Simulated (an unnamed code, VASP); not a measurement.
**Two plane-wave programs on NaI**

```
Na I
1.0
     0.13322    3.67642    3.67642
     3.67642    0.13322    3.67642
     3.67642    3.67642    0.13322
Na I
1 1
Direct
  0.00352 0.00352 0.00352
  0.24648 0.24648 0.24648
```

Change from the starting cell: shear_111 strain +5.6%.

Alike in both runs: task single point; functional HSE06; k mesh 4 × 4 × 4; no spin polarisation.

|  | VASP | unnamed code |
| --- | --- | --- |
| version | VASP 6.6.1 | unnamed code |
| potentials or method | VASP PAW PBE potentials, release 64 (Na_pv, I) | plane waves, PAW |
| plane-wave cutoff (eV) | 520 | 420 |
| occupations | gaussian, width 0.01 eV | fixed |
| valence electrons in the cell | 14 | 26 |

|  | VASP | unnamed code | unnamed code less VASP |
| --- | --- | --- | --- |
| gap on the k mesh at the Fermi level (eV) | 4.63 | 4.64 | +0.012 |
| pressure (GPa) | -0.4 | -0.4 | 0.00 |
| traceless stress, the component that is largest in VASP (GPa) | -0.14 | -0.14 | -0.001 |

VASP's potentials hold 14 valence electrons a cell and the unnamed code's 26, so a difference there can come from the potentials and not from the codes. The unnamed code's warnings: stress exchange threshold loose, stress scf threshold loose.

Neither program's run includes spin-orbit coupling.

Run times:

|  | VASP | unnamed code |
| --- | --- | --- |
| wall time | not given | 25 s |
| run on | 1 core | 4 threads |
| processor | Intel Xeon Platinum 8259CL (Skylake/Cascade Lake) | not recorded |
| launch command | `mpirun -np 1 vasp_std > vasp.out` | `dft run input.yaml --threads 4 --pin off --max-ram 3686MiB --backend cpu --events-out ev --progress --plain --runs-dir out` |

Each time is that of a single run on a host shared with other jobs, which can slow it. A run may also have computed things that aren't shown. The unnamed code was a development build. These times show the scale of the cost.
